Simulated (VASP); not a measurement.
Wanted: the native input for a VASP 6.6.1 run.

- Task: single point
- Functional: r2SCAN
- Potentials or basis: VASP PAW PBE potentials, release 64 (B, N)
- Cutoff: 660 eV
- k mesh: 12 × 12 × 4
- Occupations: fermi-dirac, width 0.02 eV
- Spin: no spin polarisation
- Dipole correction: no
- Further INCAR settings: ALGO = Normal; EDIFF = 1e-06; NBANDS = 16

The system is BN.

```xyz
4
Lattice="2.5001 0.0000 0.0000 -1.2501 2.1652 0.0000 0.0000 0.0000 6.8788" Properties=species:S:1:pos:R:3 pbc="T T T"
B     0.0000    1.4434    1.7197
B     1.2501    0.7217    5.1591
N     0.0000    1.4434    5.1591
N     1.2501    0.7217    1.7197
```

One way to write it, as run:

POSCAR

```
BN
1.0
    2.5001126000      0.0000000000      0.0000000000
   -1.2500563000      2.1651610300      0.0000000000
    0.0000000000      0.0000000000      6.8787829100
B N
2 2
Direct
    0.3333333300      0.6666666700      0.2500000000
    0.6666666700      0.3333333300      0.7500000000
    0.3333333300      0.6666666700      0.7500000000
    0.6666666700      0.3333333300      0.2500000000
```

INCAR.step1

```
SYSTEM = BN
  PREC = Accurate
  ENCUT = 660
  ISMEAR = -1
  SIGMA = 0.02
  LREAL = .FALSE.
  LASPH = .TRUE.
  NELM = 120
  NBANDS = 16
  GGA = PE
  ALGO = Normal
  EDIFF = 1E-5
  LWAVE = .TRUE.
  LCHARG = .FALSE.
  GGA_COMPAT = .FALSE.
```

INCAR.step2

```
SYSTEM = BN
  PREC = Accurate
  ENCUT = 660
  EDIFF = 1E-6
  ISMEAR = -1
  SIGMA = 0.02
  LREAL = .FALSE.
  LASPH = .TRUE.
  NELM = 120
  ALGO = Normal
  ISIF = 2
  LWAVE = .FALSE.
  LCHARG = .TRUE.
  METAGGA = R2SCAN
  LMIXTAU = .TRUE.
  LELF = .TRUE.
  LVHAR = .TRUE.
  NBANDS = 16
  ISTART = 1
  GGA_COMPAT = .FALSE.
```

KPOINTS

```
regular mesh
0
G
  12 12 4
  0 0 0
```

Potentials or basis: VASP PAW PBE potentials, release 64 (B, N).

Run with:

```bash
$ cat potpaw_PBE.64/B/POTCAR potpaw_PBE.64/N/POTCAR > POTCAR
$ cp INCAR.step1 INCAR
$ mpirun -np 1 vasp_std > vasp.out
$ cp INCAR.step2 INCAR
$ mpirun -np 1 vasp_std > vasp.out
```

It gave:

The pressure is 0.6 GPa and the band gap on the k mesh is 4.93 eV (least direct gap 5.37 eV).

Caveat: the PAW data sets were made with another functional, which shifts forces and pressure a little.

It took 2.2 min on 1 thread of Intel Xeon 8259CL, with other jobs on the host, peak memory 0.2 GiB.
